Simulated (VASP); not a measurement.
The system is CsBr.

```
CELL_PARAMETERS angstrom
0.00000 4.09177 3.96738
4.09177 0.00000 3.96738
4.09177 4.09177 0.00000
ATOMIC_POSITIONS crystal
Cs 0.00000 0.00000 0.00000
Br 0.25000 0.25000 0.25000
```

This cell differs from its parent crystal: uniaxial z strain -3.0%.

Base run:

```yaml
Program: VASP 6.6.1
Functional: HSE06
Potentials_or_basis: VASP PAW PBE potentials, release 64 (Cs_sv, Br)
Cutoff: 520 eV
k_mesh: 4 × 4 × 4
Occupations: gaussian, width 0.01 eV
Spin: no spin polarisation
```

Its results: band gap on the k mesh 5.06 eV, indirect (least direct gap 5.28 eV); pressure 0.2 GPa.

Question: The run is repeated on the same cell with these changes: functional from HSE06 to r2SCAN; k mesh from 4 × 4 × 4 to 6 × 6 × 6. What comes out?

Answer: Band gap on the k mesh 4.57 eV, indirect (least direct gap 4.78 eV); pressure 0.2 GPa.

Several settings changed at once, so the effect can't be laid on one alone.

Caveats: the PAW data sets were made with another functional, which shifts forces and pressure a little; spin-orbit coupling is left out, which moves the levels of the heavy elements.

A k mesh can miss the band edges.

Wall times with 2 atoms in the input: r2SCAN single point, 5.6 min; HSE06 single point, 29 min. They ran on one MPI rank of Intel Xeon Platinum 8259CL (Skylake/Cascade Lake). Launch command: `mpirun -np 1 vasp_std > vasp.out`. The times give a sense of scale, and aren't a controlled comparison. The hosts were shared with other jobs, which can slow a run.
